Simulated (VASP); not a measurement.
A run of VASP 6.6.1 is set up as follows.

INCAR

```
PREC = Accurate
ENCUT = 520
EDIFF = 1E-6
ISMEAR = 0
SIGMA = 0.1
LREAL = False
LASPH = True
NELM = 60
ALGO = Normal
ISIF = 2
LWAVE = False
LCHARG = False
GGA = PE
NBANDS = 35
```

File KPOINTS:

```
Automatic mesh
0
Gamma
  6 6 4
```

The input POSCAR:

```
SnO2
1.0
    3.5934111629      0.0000000000      0.0000000000
    0.0000000000      3.5934111629      0.0000000000
    0.0000000000      0.0000000000      5.5332837041
Sn O
2 4
Direct
    0.5000000000      0.5000000000      0.5000000000
    0.0000000000      0.0000000000      0.0000000000
    0.0000000000      0.5000000000      0.6768297752
    0.5000000000      0.0000000000      0.8231702248
    0.5000000000      0.0000000000      0.3231702248
    0.0000000000      0.5000000000      0.1768297752
```

Potentials or basis: VASP PAW PBE potentials, release 64 (Sn_d, O).

The run is started by

```bash
$ cat potpaw_PBE.64/Sn_d/POTCAR potpaw_PBE.64/O/POTCAR > POTCAR
$ mpirun -np 1 vasp_std > vasp.out
```

What does it give for the pressure?

0.4 GPa.

What does it give for the band gap on the k mesh?

0.77 eV (least direct gap 0.81 eV).

What does it give for the largest force?

0.043 eV/Å.

Forces on the atoms (eV/Å):
```
Sn   0.000  0.000  0.000
Sn   0.000  0.000  0.000
O    0.000  0.000  0.043
O    0.000  0.000 -0.043
O    0.000  0.000 -0.043
O    0.000  0.000  0.043
```

Caveat: semilocal functionals underestimate gaps, and a narrow one can read as zero; spin-orbit coupling is left out, which moves the levels of the heavy elements. A k mesh can miss the band edges.

The PBE single point behind this (6 atoms in its input) took 87 s of wall time on one MPI rank of Intel Xeon 6975P-C (Granite Rapids). The host was shared with other jobs.
